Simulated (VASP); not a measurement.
# Ge (P6_3/mmc) in VASP: further runs, part 2 of 2

VASP 6.6.1.

### Step 4. Relaxation of cell and atoms, PBE

This run uses another cell than the first one, of 19.24 Å³/atom.

INCAR reads:

```
SYSTEM = Ge
  PREC = Accurate
  ENCUT = 600
  EDIFF = 1E-7
  ISMEAR = -1
  SIGMA = 0.1
  LREAL = .False.
  LASPH = .True.
  NELM = 60
  ALGO = Normal
  ISIF = 3
  LWAVE = .False.
  LCHARG = .False.
  GGA = PE
  IBRION = 2
  NSW = 80
  EDIFFG = -0.01
```

KPOINTS reads:

```
regular mesh
0
Gamma
  12 12 7
  0 0 0
```

POSCAR reads:

```
Ge
1.0
    3.0076538696      0.0000000000      0.0000000000
   -1.5038269348      2.6047046568      0.0000000000
    0.0000000000      0.0000000000      4.9114987690
Ge
2
Direct
    0.3333333333      0.6666666667      0.2500000000
    0.6666666667      0.3333333333      0.7500000000
```

Potentials or basis: VASP PAW PBE potentials, release 64 (Ge_d).

Run with:

```sh
$ cat potpaw_PBE.64/Ge_d/POTCAR > POTCAR
$ mpirun -np 1 vasp_std > vasp.out
```

OUTCAR:

```text
SYSTEM = Ge
   PREC = Accurate
   ENCUT = 600
   EDIFF = 1E-7
   ISMEAR = -1
   LREAL = .False.
   LASPH = .True.
   NELM = 60
   ISIF = 3
   GGA = PE
   IBRION = 2
   NSW = 80
   EDIFFG = -0.01

 ion  position               nearest neighbor table
   1  0.333  0.667  0.250-
   2  0.667  0.333  0.750-

  LATTYP: Found a hexagonal cell.
 ALAT       =     3.0076538696
 C/A-ratio  =     1.6330000000

  Lattice vectors:

 A1 = (   3.0076538696,   0.0000000000,   0.0000000000)
 A2 = (  -1.5038269348,   2.6047046568,   0.0000000000)
 A3 = (   0.0000000000,   0.0000000000,   4.9114987690)

Analysis of symmetry for initial positions (statically):
=====================================================================
 Subroutine PRICEL returns:
 Original cell was already a primitive cell.

[... 466 lines left out ...]

  energy without entropy =       -8.36280483  energy(sigma->0) =       -8.37676315

 E-fermi :   6.5318     XC(G=0): -11.1671

 val. band max:        6.4681718634   @ k =   0.3333   0.3333   0.0000
 cond. band min:       6.5400044068   @ k =   0.2500   0.0000   0.4286
 fundamental gap:      0.0718325433
 Fermi energy:         6.5317845089

 k-point     1 :       0.0000    0.0000    0.0000
  band No.  band energies     occupation
      1     -18.2225      2.00000
      2     -18.2175      2.00000
      3     -18.2175      2.00000
      4     -18.2098      2.00000
      5     -18.2098      2.00000
      6     -18.2095      2.00000
[... 481 lines left out ...]
      5     -18.1835      2.00000
      6     -18.1726      2.00000
[... 10 lines left out ...]
     17      11.5198      0.00000
     18      13.2859      0.00000

 [... further k-points ...]

------------------------ aborting loop because EDIFF is reached ----------------------------------------

  FORCE on cell =-STRESS in cart. coord.  units (eV):
  Direction    XX          YY          ZZ          XY          YZ          ZX
  --------------------------------------------------------------------------------------
  -------------------------------------------------------------------------------------
  Total        0.0137205      0.0137205      0.0195176      0.0000000      0.0000000     -0.0000000
  in kB        0.5673642      0.5673642      0.8070787      0.0000000      0.0000000     -0.0000000
  external PRESSURE =       0.6472691 kB  Pullay stress =       0.0000000 kB
[... 17 lines left out ...]
  FREE ENERGIE OF THE ION-ELECTRON SYSTEM (eV)
  ---------------------------------------------------
  free  energy   TOTEN  =        -8.3907214777 eV

  energy  without entropy=       -8.3628048295  energy(sigma->0) =       -8.37676315

 reached required accuracy - stopping structural energy minimisation
```

OSZICAR:

```text
N       E                     dE             d eps       ncg     rms          rms(c)
DAV:   1     0.159228813042E+03    0.15923E+03   -0.16378E+04  2842   0.479E+03
DAV:   2     0.105654466680E+02   -0.14866E+03   -0.14650E+03  2736   0.544E+02
DAV:   3    -0.783510373782E+01   -0.18401E+02   -0.18105E+02  3128   0.140E+02
DAV:   4    -0.839218489857E+01   -0.55708E+00   -0.54951E+00  3232   0.273E+01
[... 75 lines left out ...]
DAV:   2    -0.839093105480E+01    0.46083E-03   -0.70948E-04  3504   0.568E-01    0.913E-02
DAV:   3    -0.839072142865E+01    0.20963E-03   -0.43381E-04  3604   0.425E-01    0.130E-02
DAV:   4    -0.839072129651E+01    0.13214E-06   -0.88467E-05  3114   0.167E-01    0.592E-03
DAV:   5    -0.839072142341E+01   -0.12689E-06   -0.24830E-06  3926   0.296E-02    0.266E-03
DAV:   6    -0.839072147775E+01   -0.54338E-07   -0.23049E-07  1882   0.766E-03
   9 F= -.83907215E+01 E0= -.83767632E+01  d E =-.321077E-04
```

Wall time 2.9 min (1 thread of Intel Xeon Platinum 8488C (Sapphire Rapids), shared host); peak memory 0.19 GiB.

Results:

| Property | Result |
| --- | --- |
| Free energy | -8.3907 eV |
| Relaxed volume | 19.37 Å³/atom |
| Relaxed cell | a = 3.068 Å, b = 3.068 Å, c = 4.753 Å, α = 90.00°, β = 90.00°, γ = 120.00° |
| Space group after relaxing (to 0.1 Å) | P6_3/mmc (No. 194) |
| Energy gained by relaxing | 8.0 meV/atom |
| Ionic steps | 9 |
| Pressure after relaxing | 0.1 GPa |
| Band gap on the k mesh | zero (bands 14 and 15 overlap by 8.77 eV) |

The path:
| step | energy change (eV) | largest force (eV/Å) | pressure (GPa) | volume (Å³) |
| --- | --- | --- | --- | --- |
| 1 | 0.0000 | 0.0000 | 0.31 | 38.48 |
| 2 | -0.0073 | 0.0000 | 0.03 | 38.68 |
| 3 | -0.0138 | 0.0000 | -0.80 | 39.27 |
| 4 | -0.0153 | 0.0000 | -0.50 | 39.07 |
| 5 | -0.0154 | 0.0000 | -0.58 | 39.10 |
| 6 | -0.0158 | 0.0000 | 0.26 | 38.60 |
| 7 | -0.0160 | 0.0000 | -0.07 | 38.79 |
| 8 | -0.0160 | 0.0000 | -0.06 | 38.78 |
| 9 | -0.0161 | 0.0000 | 0.06 | 38.75 |

Final structure:
```
Ge
1.0
     3.06796    0.00000    0.00000
    -1.53398    2.65693    0.00000
     0.00000    0.00000    4.75326
Ge
2
Direct
  0.33333 0.66667 0.25000
  0.66667 0.33333 0.75000
```

### Step 5. Single point, PBE (17.80 Å³/atom)

This run uses another cell than the first one, of 17.80 Å³/atom.

INCAR reads:

```
SYSTEM = Ge
PREC = Accurate ; ENCUT = 520
EDIFF = 1E-7 ; ISMEAR = -1
SIGMA = 0.1 ; LREAL = .False.
LASPH = .True. ; NELM = 100
ALGO = Normal ; ISIF = 2
LWAVE = .False. ; LCHARG = .False.
GGA = PE ; NBANDS = 21
```

KPOINTS reads:

```
Automatic mesh
0
Gamma
  19 19 11
  0 0 0
```

POSCAR reads:

```
Ge
1.0
    2.9822242745      0.0000000000      0.0000000000
   -1.4911121373      2.5826819815      0.0000000000
    0.0000000000      0.0000000000      4.6231555942
Ge
2
Direct
    0.3333333333      0.6666666667      0.2500000000
    0.6666666667      0.3333333333      0.7500000000
```

Run with:

```sh
$ cat potpaw_PBE.64/Ge_d/POTCAR > POTCAR
$ mpirun -np 1 vasp_std > vasp.out
```

Run time: 89 s. Hardware: 1 thread of Intel Xeon Platinum 8488C (Sapphire Rapids), shared host; peak memory 0.26 GiB.

It converged, with:

| Item | Value |
| --- | --- |
| Free energy | -8.3112 eV |
| Pressure | 6.6 GPa |
| Band gap on the k mesh | zero (bands 14 and 15 overlap by 9.82 eV) |

Stress tensor (GPa, compression positive):
```
5.56 0.00 0.00
0.00 5.56 0.00
0.00 0.00 8.67
```

Levels at points of the mesh, in eV from the Fermi level:
```
           k point  band 10  band 11  band 12  band 13  band 14  band 15  band 16  band 17  band 18  band 19
(0.00, 0.00, 0.00)   -24.67   -13.70    -7.35    -5.71     6.42     6.42     8.63     8.63    10.65    11.13
```

Caveat: the cell stands under pressure.

### Step 6. The runs side by side

```tsv
task	cell	k mesh	cutoff (eV)	gap on the mesh (eV)	pressure (GPa)
single point	a = 3.066, b = 3.066, c = 4.753 Å, angles 90.0, 90.0, 120.0°, 2 atoms	12 × 12 × 7	520	none	0.0
single point	a = 2.938, b = 2.938, c = 4.555 Å, angles 90.0, 90.0, 120.0°, 2 atoms	19 × 19 × 11	520	none	11.0
relaxation of cell and atoms	relaxed from a = 3.008, b = 3.008, c = 4.911 Å, angles 90.0, 90.0, 120.0°, 2 atoms	12 × 12 × 7	600	none	0.1
single point	a = 2.982, b = 2.982, c = 4.623 Å, angles 90.0, 90.0, 120.0°, 2 atoms	19 × 19 × 11	520	none	6.6
```

Alike in all rows: level PBE; potentials or basis VASP PAW PBE potentials, release 64 (Ge_d); no spin polarisation; smearing fermi-dirac 0.1 eV.

Caveats: the cell stands under pressure (at least some runs).

Total energies depend on the potentials used, so only differences within one code and one set of settings carry meaning.

The gap in the log of VASP goes by the Fermi energy; the results here count the filled bands.